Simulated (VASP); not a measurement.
# SrCl2 (I4_1/amd) in VASP: a series of runs, part 2 of 3

VASP 6.6.1.

### 3 Single point, PBE (37.02 Å³/atom)

This run uses another cell than the first one, of 37.02 Å³/atom.

File INCAR:

```
SYSTEM = SrCl2
PREC     = Accurate       ! precision mode
ENCUT    = 520            ! plane-wave cutoff, eV
EDIFF    = 1E-6           ! SCF threshold, eV
ISMEAR   = 0              ! smearing method
SIGMA    = 0.01           ! smearing width, eV
LREAL    = .False.        ! projectors in reciprocal space
LASPH    = .True.         ! aspherical terms in the spheres
NELM     = 60             ! most SCF steps
ALGO     = Normal         ! electronic algorithm
ISIF     = 2              ! what is computed and relaxed
LWAVE    = .False.        ! write WAVECAR
LCHARG   = .False.        ! write CHGCAR
GGA      = PE             ! functional
NBANDS   = 33             ! bands
```

File KPOINTS:

```
Automatic mesh
0
Gamma
  6 6 6
  0 0 0
```

File POSCAR:

```
SrCl2
1.0
   -2.8175697223      2.8175697223      6.9950531536
    2.8175697223     -2.8175697223      6.9950531536
    2.8175697223      2.8175697223     -6.9950531536
Sr Cl
2 4
Direct
    0.7500000000      0.2500000000      0.5000000000
    0.0000000000      0.0000000000      0.0000000000
    0.5426323139      0.0426323139      0.5000000000
    0.7926323139      0.7926323139      0.0000000000
    0.2073676861      0.2073676861      0.0000000000
    0.9573676861      0.4573676861      0.5000000000
```

Potentials or basis: VASP PAW PBE potentials, release 64 (Sr_sv, Cl).

Started as:

```
cat potpaw_PBE.64/Sr_sv/POTCAR potpaw_PBE.64/Cl/POTCAR > POTCAR
mpirun -np 1 vasp_std > vasp.out
```

OUTCAR:

```text
SYSTEM = SrCl2
   PREC = Accurate
   ENCUT = 520
   EDIFF = 1E-6
   ISMEAR = 0
   LREAL = .False.
   LASPH = .True.
   NELM = 60
   ISIF = 2
   GGA = PE

 ion  position               nearest neighbor table
   1  0.750  0.250  0.500-   4 2.88   5 2.88   4 2.88   5 2.88   3 2.90   6 2.90   2 4.49   2 4.49
                             2 4.49   2 4.49
   2  0.000  0.000  0.000-   3 2.88   6 2.88   3 2.88   6 2.88   5 2.90   4 2.90   1 4.49   1 4.49
                             1 4.49   1 4.49
   3  0.543  0.043  0.500-   2 2.88   2 2.88   1 2.90
   4  0.793  0.793  0.000-   1 2.88   1 2.88   2 2.90
   5  0.207  0.207  0.000-   1 2.88   1 2.88   2 2.90
   6  0.957  0.457  0.500-   2 2.88   2 2.88   1 2.90

  LATTYP: Found a body centered tetragonal cell.
 ALAT       =     5.6351394446
 C/A-ratio  =     2.4826548561

  Lattice vectors:

 A1 = (  -2.8175697223,   2.8175697223,   6.9950531536)
 A2 = (   2.8175697223,  -2.8175697223,   6.9950531536)
 A3 = (   2.8175697223,   2.8175697223,  -6.9950531536)

Analysis of symmetry for initial positions (statically):
=====================================================================
 Subroutine PRICEL returns:
 Original cell was already a primitive cell.

 Routine SETGRP: Setting up the symmetry group for a
 body centered tetragonal supercell.

 Subroutine GETGRP returns: Found 16 space group operations
 (whereof  8 operations were pure point group operations)
 out of a pool of 16 trial point group operations.

The static configuration has the point symmetry D_2d.
 The point group associated with its full space group is D_4h.

Analysis of symmetry for dynamics (positions and initial velocities):
=====================================================================
 Subroutine PRICEL returns:
 Original cell was already a primitive cell.

 Routine SETGRP: Setting up the symmetry group for a
 body centered tetragonal supercell.

 Subroutine GETGRP returns: Found 16 space group operations
 (whereof  8 operations were pure point group operations)
 out of a pool of 16 trial point group operations.

The dynamic configuration has the point symmetry D_2d.
 The point group associated with its full space group is D_4h.

 Subroutine INISYM returns: Found 16 space group operations
 (whereof  8 operations are pure point group operations),
 and found     1 'primitive' translations

----------------------------------------------------------------------------------------

                                     Primitive cell

  volume of cell :     222.1265

  direct lattice vectors                    reciprocal lattice vectors
    -2.817569722  2.817569722  6.995053154     0.000000000  0.177457898  0.071479085
     2.817569722 -2.817569722  6.995053154     0.177457898  0.000000000  0.071479085
     2.817569722  2.817569722 -6.995053154     0.177457898  0.177457898  0.000000000

  length of vectors
     8.050351974  8.050351974  8.050351974     0.191312742  0.191312742  0.250963366

  position of ions in fractional coordinates (direct lattice)
     0.750000000  0.250000000  0.500000000
     0.000000000  0.000000000  0.000000000
     0.542632314  0.042632314  0.500000000
     0.792632314  0.792632314  0.000000000
     0.207367686  0.207367686  0.000000000
[... 31 lines left out ...]

 Subroutine IBZKPT returns following result:
 ===========================================

 Found     30 irreducible k-points:

 Following reciprocal coordinates:
            Coordinates               Weight
  0.000000  0.000000  0.000000      1.000000
  0.166667  0.000000  0.000000      8.000000
  0.333333  0.000000  0.000000      8.000000
  0.500000  0.000000 -0.000000      4.000000
  0.166667  0.166667  0.000000      8.000000
  0.333333  0.166667  0.000000     16.000000
[... 16 lines left out ...]
 -0.333333 -0.333333  0.166667      8.000000
 -0.166667 -0.333333  0.166667      8.000000
 [... further k-points ...]
   k-points           NKPTS =     30   k-points in BZ     NKDIM =     30   number of bands    NBANDS=     33
   number of dos      NEDOS =    301   number of ions     NIONS =      6
   total plane-waves  NPLWV = 216000
   dimension x,y,z NGX =    60 NGY =   60 NGZ =   60
   dimension x,y,z NGXF=   120 NGYF=  120 NGZF=  120
   ions per type =               2   4
   NGX,Y,Z   is equivalent  to a cutoff of  12.39, 12.39, 12.39 a.u.
   NGXF,Y,Z  is equivalent  to a cutoff of  24.78, 24.78, 24.78 a.u.
 SYSTEM =  SrCl2
   PREC   = accura    normal or accurate (medium, high low for compatibility)
   ISTART =      0    job   : 0-new  1-cont  2-samecut
   ICHARG =      2    charge: 1-file 2-atom 10-const
   ISPIN  =      1    spin polarized calculation?
   LNONCOLLINEAR =      F non collinear calculations
   LSORBIT =      F    spin-orbit coupling
   LASPH  =      T    aspherical Exc in radial PAW
   ENCUT  =  520.0 eV  38.22 Ry    6.18 a.u.  14.97 14.97 14.97*2*pi/ulx,y,z
   NELM   =     60;   NELMIN=  2; NELMDL= -5     # of ELM steps
   EDIFF  = 0.1E-05   stopping-criterion for ELM
   LREAL  =      F    real-space projection
   EDIFFG = 0.1E-04   stopping-criterion for IOM
   NSW    =      0    number of steps for IOM
   IBRION =     -1    ionic relax: 0-MD 1-quasi-New 2-CG
   NFREE  =      0    steps in history (QN), initial steepest desc. (CG)
   ISIF   =      2    stress and relaxation
   ISYM   =      2    0-nonsym 1-usesym 2-fastsym
   POTIM  = 0.5000    time-step for ionic-motion
   TEBEG  =    0.0;   TEEND  =   0.0 temperature during run
   PSTRESS=    0.0 pullay stress
   NELECT =      48.0000    total number of electrons
   NUPDOWN=      -1.0000    fix difference up-down
   EMIN   =  10.00;   EMAX   =-10.00  energy-range for DOS
   EFERMI =   0.00;   METHOD = LEGACY
   ISMEAR =     0;   SIGMA  =   0.01  broadening in eV -4-tet -1-fermi 0-gaus
   EFERMI_NEDOS =   21; number of points for ismear=-14 and -15
   IALGO  =     38    algorithm
   IMIX   =      4    mixing-type and parameters
     AMIX     =   0.40;   BMIX     =  1.00
     AMIX_MAG =   1.60;   BMIX_MAG =  1.00
  volume/ion in A,a.u.               =      37.02       249.83
  Fermi-wavevector in a.u.,A,eV,Ry     =   0.982400  1.856467 13.131122  0.965110
  Thomas-Fermi vector in A             =   2.113480
   LORBIT       =      0    0 simple, 1 ext, 2 COOP (PROOUT), +10 PAW based schemes
   GGA     = PE    functional components
   LHFCALC =     F    Hartree Fock is set to
   AEXX    =    0.0000 exact exchange contribution
   IVDW    =     0    specifies the selected vdW correction
   LEPSILON=     F    determine dielectric tensor
   LRPA    =     F    only Hartree local field effects (RPA)
 non-spin polarized calculation
 Gauss-broadening in eV      SIGMA  =   0.01
  energy-cutoff  :      520.00
  volume of cell :      222.13
 maximum number of plane-waves:      6030
   NGX = 29   NGY = 29   NGZ = 29

 number of electron      48.0000001 magnetization

 Free energy of the ion-electron system (eV)
  ---------------------------------------------------
  ext. energy  EPLUGINS =         0.00000000
  ---------------------------------------------------
  free energy    TOTEN  =       -25.35945154 eV

  energy without entropy =      -25.35945154  energy(sigma->0) =      -25.35945154

 E-fermi :  -2.0057     XC(G=0):  -6.9740

 val. band max:       -2.0875814726   @ k =   0.5000   0.5000   0.0000
 cond. band min:       3.4683656908   @ k =   0.0000   0.0000   0.0000
 fundamental gap:      5.5559471635
 Fermi energy:        -2.0056726969

 k-point     1 :       0.0000    0.0000    0.0000
  band No.  band energies     occupation
      1     -34.4293      2.00000
      2     -34.4218      2.00000
      3     -16.7463      2.00000
      4     -16.5096      2.00000
      5     -16.5096      2.00000
      6     -16.4818      2.00000
[... 853 lines left out ...]
     32       5.8664      0.00000
     33       6.0393      0.00000

 [... further k-points ...]
[... 5 lines left out ...]
  --------------------------------------------------------------------------------------
  -------------------------------------------------------------------------------------
  Total        1.1915040      1.1915040      1.3244349      0.0000000     -0.0000000      0.0000000
  in kB        8.5942054      8.5942054      9.5530238      0.0000000     -0.0000000      0.0000000
  external PRESSURE =       8.9138115 kB  Pullay stress =       0.0000000 kB

 VOLUME and BASIS-vectors are now :
 -----------------------------------------------------------------------------
  energy-cutoff  :      520.00
  volume of cell :      222.13
      direct lattice vectors                 reciprocal lattice vectors
    -2.817569722  2.817569722  6.995053154     0.000000000  0.177457898  0.071479085
     2.817569722 -2.817569722  6.995053154     0.177457898  0.000000000  0.071479085
     2.817569722  2.817569722 -6.995053154     0.177457898  0.177457898  0.000000000

 POSITION                                       TOTAL-FORCE (eV/Angst)
 -----------------------------------------------------------------------------------
      0.00000      2.81757      3.49753        -0.000000     -0.000000      0.000000
      0.00000      0.00000      0.00000        -0.000000     -0.000000      0.000000
      0.00000      2.81757      0.59643        -0.000000      0.000000     -0.067177
      0.00000      0.00000     11.08901         0.000000     -0.000000     -0.067177
      0.00000      0.00000      2.90110         0.000000     -0.000000      0.067177
      0.00000      2.81757      6.39862        -0.000000      0.000000      0.067177
 -----------------------------------------------------------------------------------
    total drift:                               -0.000000     -0.000000      0.000000

  FREE ENERGIE OF THE ION-ELECTRON SYSTEM (eV)
  ---------------------------------------------------
  free  energy   TOTEN  =       -25.3594515350 eV

  energy  without entropy=      -25.3594515350  energy(sigma->0) =      -25.35945154
```

Wall time 5.4 min (1 thread of Intel Xeon Platinum 8375C at 2.90GHz (Ice Lake), shared host); peak memory 0.57 GiB.

Results:

- Free energy: -25.3595 eV
- Pressure: 0.9 GPa
- Largest force: 0.067 eV/Å
- Band gap on the k mesh: 5.56 eV (least direct gap 5.71 eV)

Forces on the atoms (eV/Å):
```
Sr   0.000  0.000  0.000
Sr   0.000  0.000  0.000
Cl   0.000  0.000 -0.067
Cl   0.000  0.000 -0.067
Cl   0.000  0.000  0.067
Cl   0.000  0.000  0.067
```

Stress tensor (GPa, compression positive):
```
0.86 0.00 0.00
0.00 0.86 0.00
0.00 0.00 0.96
```

### 4 Single point, PBE

This run uses another cell than the first one, of 37.32 Å³/atom.

File INCAR:

```
SYSTEM = SrCl2
ALGO = Normal
EDIFF = 1E-6
ENCUT = 520
GGA = PE
ISIF = 2
ISMEAR = 0
LASPH = .TRUE.
LCHARG = .FALSE.
LREAL = .FALSE.
LWAVE = .FALSE.
NBANDS = 33
NELM = 100
PREC = Accurate
SIGMA = 0.01
```

File KPOINTS:

```
k-points
0
G
  6 6 6
  0 0 0
```

File POSCAR:

```
SrCl2
1.0
   -2.8367415133      2.8367415133      6.9560553035
    2.8367415133     -2.8367415133      6.9560553035
    2.8367415133      2.8367415133     -6.9560553035
Sr Cl
2 4
Direct
    0.7500000000      0.2500000000      0.5000000000
    0.0000000000      0.0000000000      0.0000000000
    0.5403727397      0.0403727397      0.5000000000
    0.7903727397      0.7903727397      0.0000000000
    0.2096272603      0.2096272603      0.0000000000
    0.9596272603      0.4596272603      0.5000000000
```

Started as:

```
cat potpaw_PBE.64/Sr_sv/POTCAR potpaw_PBE.64/Cl/POTCAR > POTCAR
mpirun -np 1 vasp_std > vasp.out
```

Run time: 5 min. Hardware: 1 thread of Intel Xeon Platinum 8375C at 2.90GHz (Ice Lake), shared host; peak memory 0.58 GiB.

It converged, with:

```
Free energy            : -25.3719 eV
Pressure               : 0.5 GPa
Largest force          : 0.011 eV/Å
Band gap on the k mesh : 5.51 eV (least direct gap 5.68 eV)
```

Forces on the atoms (eV/Å):
```
Sr   0.000  0.000  0.000
Sr   0.000  0.000  0.000
Cl   0.000  0.000 -0.011
Cl   0.000  0.000 -0.011
Cl   0.000  0.000  0.011
Cl   0.000  0.000  0.011
```

Levels at points of the mesh, in eV from the valence-band top:
| k point | band 22 | band 23 | band 24 | band 25 | band 26 | band 27 |
| --- | --- | --- | --- | --- | --- | --- |
| (0.00, 0.00, 0.00) | -0.23 | -0.17 | -0.17 | 5.51 | 6.17 | 7.06 |
| (0.50, 0.00, 0.00) | -0.37 | -0.27 | -0.26 | 6.75 | 6.82 | 6.95 |
| (0.50, 0.50, 0.00) | -0.54 | 0.00 | 0.00 | 7.07 | 7.07 | 7.20 |
| (0.50, 0.50, 0.50) | -0.46 | -0.10 | -0.10 | 6.57 | 6.57 | 6.59 |

A k mesh can miss the band edges.

[end of part 2 of 3]
